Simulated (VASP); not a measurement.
A run of VASP 6.6.1 is set up as follows.

Contents of INCAR:

```
SYSTEM = Si4Ru
PREC = Accurate
ENCUT = 520
EDIFF = 1E-6
ISMEAR = 0
SIGMA = 0.1
LREAL = .False.
LASPH = .True.
NELM = 60
ALGO = Normal
ISIF = 2
LWAVE = .False.
LCHARG = .True.
GGA = PE
LELF = .True.
LVHAR = .True.
NBANDS = 23
```

File KPOINTS:

```
regular mesh
0
Gamma
  6 6 2
  0 0 0
```

Contents of POSCAR:

```
Si4Ru
1.0
    3.0071955711      0.0000000000      0.0000000000
    0.0000000000      3.0071955711      0.0000000000
    0.0000000000      0.0000000000      8.1919992716
Si Ru
4 1
Direct
    0.5000000000      0.5000000000      0.8482284175
    0.5000000000      0.5000000000      0.1517715825
    0.0000000000      0.0000000000      0.3214988750
    0.0000000000      0.0000000000      0.6785011250
    0.5000000000      0.5000000000      0.5000000000
```

Potentials or basis: VASP PAW PBE potentials, release 64 (Si, Ru_pv).

The run is started by

```bash
$ cat potpaw_PBE.64/Si/POTCAR potpaw_PBE.64/Ru_pv/POTCAR > POTCAR
$ mpirun -np 1 vasp_std > vasp.out
```

Q: Estimate the largest force.

A: 0.016 eV/Å.

Q: What does it give for the band gap on the k mesh?

A: Zero (bands 15 and 16 overlap by 2.83 eV).

Stress tensor (GPa, compression positive):
```
-0.09  0.00  0.00
 0.00 -0.09  0.00
 0.00  0.00  0.19
```

Caveat: the k points lie up to 0.38 Å⁻¹ apart, too coarse for converged energies and pressures of a metal.

The PBE single point behind this (5 atoms in its input) needed 19 s of wall time on one MPI rank of AMD EPYC 9R45 (Zen 5). The host was shared, so the time is rough.
